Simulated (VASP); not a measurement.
# GeSO in VASP: notebook

GeSO is run at these levels: r2SCAN; tasks: single point.

Everything below comes from runs of VASP 6.6.1. Logs are shortened: lines on timing, memory, paths and dates and some standing lists are left out, and cuts for length are marked.

### 1 The cell of the first run

The cell holds a slab with vacuum, 3 atoms: a = 3.088 Å, b = 3.088 Å, c = 29.014 Å, α = 90.00°, β = 90.00°, γ = 120.00°.

### 2 Single point, r2SCAN

The input, POSCAR:

```
GeSO
1.0
    3.0884564732      0.0000000000      0.0000000000
   -1.5442282366      2.6746817643      0.0000000000
    0.0000000000      0.0000000000     29.0143240024
Ge O S
1 1 1
Direct
    0.3333333333      0.6666666667      0.3161502629
    0.6666666667      0.3333333333      0.3524214481
    0.6666666667      0.3333333333      0.2620031320
```

The input, INCAR.step1:

```
PREC = Accurate
ENCUT = 520
ISMEAR = -1
SIGMA = 0.02
LREAL = F
LASPH = T
NELM = 100
LDIPOL = T
IDIPOL = 3
DIPOL = 0.5 0.5 0.310
NBANDS = 20
GGA = PE
ALGO = Normal
EDIFF = 1E-4
LWAVE = T
LCHARG = F
```

The input, INCAR.step2:

```
PREC = Accurate
ENCUT = 520
EDIFF = 1E-6
ISMEAR = -1
SIGMA = 0.02
LREAL = F
LASPH = T
NELM = 100
ALGO = Normal
ISIF = 2
LWAVE = F
LCHARG = F
LDIPOL = T
IDIPOL = 3
DIPOL = 0.5 0.5 0.310
METAGGA = R2SCAN
LMIXTAU = T
NBANDS = 20
ISTART = 1
```

The input, KPOINTS:

```
regular mesh
0
Gamma
  12 12 1
```

Potentials or basis: VASP PAW PBE potentials, release 64 (Ge_d, O, S).

Launch:

```console
> cat potpaw_PBE.64/Ge_d/POTCAR potpaw_PBE.64/O/POTCAR potpaw_PBE.64/S/POTCAR > POTCAR
> cp INCAR.step1 INCAR
> mpirun -np 1 vasp_std > vasp.out
> cp INCAR.step2 INCAR
> mpirun -np 1 vasp_std > vasp.out
```

OUTCAR:

```text
PREC = Accurate
   ENCUT = 520
   EDIFF = 1E-6
   ISMEAR = -1
   LREAL = F
   LASPH = T
   NELM = 100
   ISIF = 2
   METAGGA = R2SCAN
   ISTART = 1

 ion  position               nearest neighbor table
   1  0.333  0.667  0.316-   2 2.07   2 2.07   2 2.07   3 2.38   3 2.38   3 2.38
   2  0.667  0.333  0.352-   1 2.07   1 2.07   1 2.07
   3  0.667  0.333  0.262-   1 2.38   1 2.38   1 2.38

  LATTYP: Found a hexagonal cell.
 ALAT       =     3.0884564732
 C/A-ratio  =     9.3944416100

  Lattice vectors:

 A1 = (   3.0884564732,   0.0000000000,   0.0000000000)
 A2 = (  -1.5442282366,   2.6746817643,   0.0000000000)
 A3 = (   0.0000000000,   0.0000000000,  29.0143240024)

Analysis of symmetry for initial positions (statically):
=====================================================================
 Subroutine PRICEL returns:
 Original cell was already a primitive cell.

 Routine SETGRP: Setting up the symmetry group for a
 hexagonal supercell.

 Subroutine GETGRP returns: Found  6 space group operations
 (whereof  6 operations were pure point group operations)
 out of a pool of 24 trial point group operations.

The static configuration has the point symmetry C_3v.

Analysis of symmetry for dynamics (positions and initial velocities):
=====================================================================
 Subroutine PRICEL returns:
 Original cell was already a primitive cell.

 Routine SETGRP: Setting up the symmetry group for a
 hexagonal supercell.

 Subroutine GETGRP returns: Found  6 space group operations
 (whereof  6 operations were pure point group operations)
 out of a pool of 24 trial point group operations.

The dynamic configuration has the point symmetry C_3v.

 Subroutine INISYM returns: Found  6 space group operations
 (whereof  6 operations are pure point group operations),
 and found     1 'primitive' translations

----------------------------------------------------------------------------------------

                                     Primitive cell

  volume of cell :     239.6768

  direct lattice vectors                    reciprocal lattice vectors
     3.088456473  0.000000000  0.000000000     0.323786334  0.186938127  0.000000000
    -1.544228237  2.674681764  0.000000000     0.000000000  0.373876254  0.000000000
     0.000000000  0.000000000 29.014324002     0.000000000  0.000000000  0.034465735

  length of vectors
     3.088456473  3.088456473 29.014324002     0.373876254  0.373876254  0.034465735

  position of ions in fractional coordinates (direct lattice)
     0.333333333  0.666666667  0.316150263
     0.666666667  0.333333333  0.352421448
     0.666666667  0.333333333  0.262003132

  ion indices of the primitive-cell ions
   primitive index   ion index
                 1           1
                 2           2
                 3           3

----------------------------------------------------------------------------------------

 KPOINTS: regular mesh

Automatic generation of k-mesh.
 Grid dimensions read from file:
 generate k-points for:   12   12    1

 Generating k-lattice:

  Cartesian coordinates                     Fractional coordinates (reciprocal lattice)
     0.026982195  0.015578177  0.000000000     0.083333333  0.000000000  0.000000000
     0.000000000  0.031156355  0.000000000     0.000000000  0.083333333  0.000000000
     0.000000000  0.000000000  0.034465735     0.000000000  0.000000000  1.000000000

  Length of vectors
     0.031156355  0.031156355  0.034465735

  Shift w.r.t. Gamma in fractional coordinates (k-lattice)
     0.000000000  0.000000000  0.000000000

 Subroutine IBZKPT returns following result:
 ===========================================

 Found     19 irreducible k-points:

 Following reciprocal coordinates:
            Coordinates               Weight
  0.000000  0.000000  0.000000      1.000000
  0.083333 -0.000000  0.000000      6.000000
  0.166667 -0.000000  0.000000      6.000000
  0.250000 -0.000000  0.000000      6.000000
  0.333333 -0.000000  0.000000      6.000000
  0.416667 -0.000000  0.000000      6.000000
[... 11 lines left out ...]
  0.333333  0.250000  0.000000     12.000000
  0.333333  0.333333  0.000000      2.000000
   k-points           NKPTS =     19   k-points in BZ     NKDIM =     19   number of bands    NBANDS=     20
   number of dos      NEDOS =    301   number of ions     NIONS =      3
   total plane-waves  NPLWV = 124416
   dimension x,y,z NGX =    24 NGY =   24 NGZ =  216
   dimension x,y,z NGXF=    48 NGYF=   48 NGZF=  432
   ions per type =               1   1   1
   NGX,Y,Z   is equivalent  to a cutoff of  12.92, 12.92, 12.38 a.u.
   NGXF,Y,Z  is equivalent  to a cutoff of  25.84, 25.84, 24.75 a.u.
 SYSTEM =  unknown system
   PREC   = accura    normal or accurate (medium, high low for compatibility)
   ISTART =      1    job   : 0-new  1-cont  2-samecut
   ICHARG =      0    charge: 1-file 2-atom 10-const
   ISPIN  =      1    spin polarized calculation?
   LNONCOLLINEAR =      F non collinear calculations
   LSORBIT =      F    spin-orbit coupling
   LASPH  =      T    aspherical Exc in radial PAW
   ENCUT  =  520.0 eV  38.22 Ry    6.18 a.u.   5.74  5.74 53.95*2*pi/ulx,y,z
   NELM   =    100;   NELMIN=  2; NELMDL=  0     # of ELM steps
   EDIFF  = 0.1E-05   stopping-criterion for ELM
   LREAL  =      F    real-space projection
   EDIFFG = 0.1E-04   stopping-criterion for IOM
   NSW    =      0    number of steps for IOM
   IBRION =     -1    ionic relax: 0-MD 1-quasi-New 2-CG
   NFREE  =      0    steps in history (QN), initial steepest desc. (CG)
   ISIF   =      2    stress and relaxation
   ISYM   =      2    0-nonsym 1-usesym 2-fastsym
   POTIM  = 0.5000    time-step for ionic-motion
   TEBEG  =    0.0;   TEEND  =   0.0 temperature during run
   PSTRESS=    0.0 pullay stress
   NELECT =      26.0000    total number of electrons
   NUPDOWN=      -1.0000    fix difference up-down
   EMIN   =  10.00;   EMAX   =-10.00  energy-range for DOS
   EFERMI =   0.00;   METHOD = LEGACY
   ISMEAR =    -1;   SIGMA  =   0.02  broadening in eV -4-tet -1-fermi 0-gaus
   EFERMI_NEDOS =   21; number of points for ismear=-14 and -15
   IALGO  =     38    algorithm
   IMIX   =      4    mixing-type and parameters
     AMIX     =   0.40;   BMIX     =  1.00
     AMIX_MAG =   1.60;   BMIX_MAG =  1.00
  volume/ion in A,a.u.               =      79.89       539.14
  Fermi-wavevector in a.u.,A,eV,Ry     =   0.780771  1.475444  8.294167  0.609604
  Thomas-Fermi vector in A             =   1.884152
   LORBIT       =      0    0 simple, 1 ext, 2 COOP (PROOUT), +10 PAW based schemes
   METAGGA = R2SCAN    functional components
   LHFCALC =     F    Hartree Fock is set to
   AEXX    =    0.0000 exact exchange contribution
   IVDW    =     0    specifies the selected vdW correction
   LEPSILON=     F    determine dielectric tensor
   LRPA    =     F    only Hartree local field effects (RPA)
 non-spin polarized calculation
  energy-cutoff  :      520.00
  volume of cell :      239.68
 maximum number of plane-waves:      6496
 NGX is ok and might be reduce to    24
   NGX = 11   NGY = 11   NGZ =107

 number of electron      25.9999990 magnetization

 dipolmoment           0.000000      0.000000      0.054640 electrons x Angstroem

 Free energy of the ion-electron system (eV)
  ---------------------------------------------------
  ext. energy  EPLUGINS =         0.00000000
  ---------------------------------------------------
  free energy    TOTEN  =       -28.45355164 eV

  energy without entropy =      -28.45268932  energy(sigma->0) =      -28.45312048

 E-fermi :  -3.6697     XC(G=0):  -2.3202

 val. band max:       -3.7742815837   @ k =   0.0833  -0.0000   0.0000
 cond. band min:      -3.6371568533   @ k =   0.0833  -0.0000   0.0000
 fundamental gap:      0.1371247304
 Fermi energy:        -3.6697399037

 k-point     1 :       0.0000    0.0000    0.0000
  band No.  band energies     occupation
      1     -30.6539      2.00000
      2     -30.6539      2.00000
      3     -30.5777      2.00000
      4     -30.5603      2.00000
      5     -30.5602      2.00000
      6     -25.0943      2.00000
[... 12 lines left out ...]
     19       2.2982      0.00000
     20       2.6784      0.00000

 k-point     2 :       0.0833   -0.0000    0.0000
  band No.  band energies     occupation
      1     -30.6579      2.00000
      2     -30.6487      2.00000
      3     -30.5755      2.00000
      4     -30.5645      2.00000
      5     -30.5612      2.00000
      6     -25.0248      2.00000
[... 12 lines left out ...]
     19       2.6021      0.00000
     20       2.8317      0.00000

 k-point     3 :       0.1667   -0.0000    0.0000
  band No.  band energies     occupation
      1     -30.6696      2.00000
      2     -30.6347      2.00000
      3     -30.5843      2.00000
      4     -30.5637      2.00000
      5     -30.5606      2.00000
      6     -24.8281      2.00000
[... 12 lines left out ...]
     19       2.9474      0.00000
     20       3.2400      0.00000

 k-point     4 :       0.2500   -0.0000    0.0000
  band No.  band energies     occupation
      1     -30.6868      2.00000
      2     -30.6154      2.00000
      3     -30.6032      2.00000
      4     -30.5671      2.00000
      5     -30.5470      2.00000
      6     -24.5416      2.00000
[... 314 lines left out ...]
 k-point    18 :       0.3333    0.2500    0.0000
  band No.  band energies     occupation
      1     -30.6992      2.00000
      2     -30.6236      2.00000
      3     -30.6021      2.00000
      4     -30.5896      2.00000
      5     -30.5207      2.00000
      6     -23.7707      2.00000
[... 12 lines left out ...]
     19       6.5519      0.00000
     20       7.1441      0.00000

 k-point    19 :       0.3333    0.3333    0.0000
  band No.  band energies     occupation
      1     -30.6955      2.00000
      2     -30.6191      2.00000
      3     -30.6072      2.00000
      4     -30.5939      2.00000
      5     -30.5207      2.00000
      6     -23.7240      2.00000
[... 12 lines left out ...]
     19       7.2574      0.00000
     20       8.2822      0.00000

------------------------ aborting loop because EDIFF is reached ----------------------------------------

 vacuum level on the upper side and lower side of the slab       (xc-potential included)         0.582        -0.594

  FORCE on cell =-STRESS in cart. coord.  units (eV):
  Direction    XX          YY          ZZ          XY          YZ          ZX
  --------------------------------------------------------------------------------------
  -------------------------------------------------------------------------------------
  Total        0.0304236      0.0304236     -0.0373934     -0.0000000      0.0000000      0.0000000
  in kB        0.2033739      0.2033739     -0.2499655     -0.0000000      0.0000000      0.0000000
  external PRESSURE =       0.0522607 kB  Pullay stress =       0.0000000 kB

 VOLUME and BASIS-vectors are now :
 -----------------------------------------------------------------------------
  energy-cutoff  :      520.00
  volume of cell :      239.68
      direct lattice vectors                 reciprocal lattice vectors
     3.088456473  0.000000000  0.000000000     0.323786334  0.186938127  0.000000000
    -1.544228237  2.674681764  0.000000000     0.000000000  0.373876254  0.000000000
     0.000000000  0.000000000 29.014324002     0.000000000  0.000000000  0.034465735

 POSITION                                       TOTAL-FORCE (eV/Angst)
 -----------------------------------------------------------------------------------
     -0.00000      1.78312      9.17289         0.000000     -0.000000     -0.034938
      1.54423      0.89156     10.22527        -0.000000      0.000000      0.024314
      1.54423      0.89156      7.60184        -0.000000      0.000000      0.010624
 -----------------------------------------------------------------------------------
    total drift:                                0.000003     -0.000001      0.007869

  FREE ENERGIE OF THE ION-ELECTRON SYSTEM (eV)
  ---------------------------------------------------
  free  energy   TOTEN  =       -28.4535516408 eV

  energy  without entropy=      -28.4526893174  energy(sigma->0) =      -28.45312048

 vacuum level on the upper side and lower side of the slab         2.747         1.550
```

Wall time 5.2 min (1 thread of Intel Xeon Platinum 8488C (Sapphire Rapids), shared host); peak memory 0.44 GiB.

Results:

* Free energy: -28.4536 eV
* Largest force: 0.035 eV/Å
* Band gap on the k mesh: zero (bands 13 and 14 overlap by 0.04 eV)

Forces on the atoms (eV/Å):
```
Ge   0.000  0.000 -0.035
O    0.000  0.000  0.024
S    0.000  0.000  0.011
```

Levels at points of the mesh, in eV from the Fermi level:
```csv
k point,band 10,band 11,band 12,band 13,band 14,band 15,band 16,band 17
"(0.00, 0.00, 0.00)",-3.97,-3.07,-0.54,0.07,0.07,5.01,5.54,5.93
"(0.50, 0.00, 0.00)",-5.74,-5.12,-1.82,-1.65,0.30,2.34,5.40,6.89
```

Caveat: the PAW data sets were made with another functional, which shifts forces and pressure a little.

### 3 Single point, r2SCAN

POSCAR is that of step 2.

The input, INCAR.step1:

```
SYSTEM = GeSO
  ALGO = Normal
  DIPOL = 0.5 0.5 0.310
  EDIFF = 1E-4
  ENCUT = 520
  GGA = PE
  IDIPOL = 3
  ISMEAR = -1
  LASPH = .TRUE.
  LCHARG = .FALSE.
  LDIPOL = .TRUE.
  LREAL = .FALSE.
  LWAVE = .TRUE.
  NBANDS = 20
  NELM = 80
  PREC = Accurate
  SIGMA = 0.02
```

The input, INCAR.step2:

```
SYSTEM = GeSO
  ALGO = Normal
  DIPOL = 0.5 0.5 0.310
  EDIFF = 1E-6
  ENCUT = 520
  IDIPOL = 3
  ISIF = 2
  ISMEAR = -1
  ISTART = 1
  LASPH = .TRUE.
  LCHARG = .FALSE.
  LDIPOL = .TRUE.
  LMIXTAU = .TRUE.
  LREAL = .FALSE.
  LWAVE = .FALSE.
  METAGGA = R2SCAN
  NBANDS = 20
  NELM = 80
  PREC = Accurate
  SIGMA = 0.02
```

The input, KPOINTS:

```
k-points
0
G
  12 12 1
  0 0 0
```

Potentials or basis: VASP PAW PBE potentials, release 64 (Ge_d, O, S).

Launch:

```console
> cat potpaw_PBE.64/Ge_d/POTCAR potpaw_PBE.64/O/POTCAR potpaw_PBE.64/S/POTCAR > POTCAR
> cp INCAR.step1 INCAR
> mpirun -np 1 vasp_std > vasp.out
> cp INCAR.step2 INCAR
> mpirun -np 1 vasp_std > vasp.out
```

Run time: 5.7 min. Hardware: 1 thread of Intel Xeon Platinum 8488C (Sapphire Rapids), shared host; peak memory 0.42 GiB.

It converged, with:

| Property | Result |
| --- | --- |
| Free energy | -28.4536 eV |
| Largest force | 0.035 eV/Å |
| Band gap on the k mesh | zero (bands 13 and 14 overlap by 0.04 eV) |

Forces in eV/Å, atoms in the order of the input:
```
Ge   0.000  0.000 -0.035
O    0.000  0.000  0.024
S    0.000  0.000  0.011
```

Levels at points of the mesh, in eV from the Fermi level:
```tsv
k point	band 11	band 12	band 13	band 14	band 15	band 16
(0.00, 0.00, 0.00)	-3.07	-0.54	0.07	0.07	5.01	5.54
(0.50, 0.00, 0.00)	-5.12	-1.82	-1.65	0.30	2.34	5.40
```

Caveat: the PAW data sets were made with another functional, which shifts forces and pressure a little.

The gap in the log of VASP goes by the Fermi energy; the results here count the filled bands.